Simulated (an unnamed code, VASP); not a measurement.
**Two plane-wave programs on CsZn3**

```xyz
8
Lattice="-4.0005 0.0000 -4.0005 -4.0005 -4.0005 0.0000 -8.0011 4.0005 4.0005" Properties=species:S:1:pos:R:3 pbc="T T T"
Cs   -8.0011    0.0000    0.0000
Cs  -16.0021    0.0000    0.0000
Zn   -4.0005    0.0000    0.0000
Zn  -12.0016    0.0000    0.0000
Zn   -6.0008   -2.0003   -2.0003
Zn   -6.0008    2.0003    2.0003
Zn  -10.0013   -2.0003   -2.0003
Zn  -10.0013    2.0003    2.0003
```

Alike in both runs: task single point; functional PBE; k mesh 6 × 6 × 6; occupations gaussian, width 0.1 eV; no spin polarisation.

|  | VASP | unnamed code |
| --- | --- | --- |
| version | VASP 6.6.1 | unnamed code |
| potentials or method | VASP PAW PBE potentials, release 64 (Cs_sv, Zn), cutoff 500 eV | scalar-relativistic, plane waves, PAW |
| valence electrons in the cell | 90 | 90 |

The unnamed code gave:

- gap on the k mesh at the Fermi level (eV): none
- pressure (GPa): 0.0

Problem. Which values does VASP return?

Solution. gap on the k mesh at the Fermi level (eV): none; pressure (GPa): 0.1.

A gap of «none» marks a metal or a gap that the smearing closes. The functional is the same, so the differences come from potentials, cutoffs and numerics.

Spin-orbit coupling is off throughout.

Time and hardware:

|  | VASP | unnamed code |
| --- | --- | --- |
| wall time | not given | 14 s |
| run on | 1 core | 1 thread |
| processor | AMD EPYC 9R45 (Zen 5) | Intel Xeon 6975P-C (Granite Rapids) |
| launch command | `mpirun -np 1 vasp_std > vasp.out` | `dft run input.yaml --threads 1 --pin off --max-ram 2560MiB --backend cpu --events-out ev --progress --plain --runs-dir out` |

Each run was timed once on a shared host, so it is rough. A time includes anything else that the run computed. The unnamed code was a development build. These times show the scale of the cost.
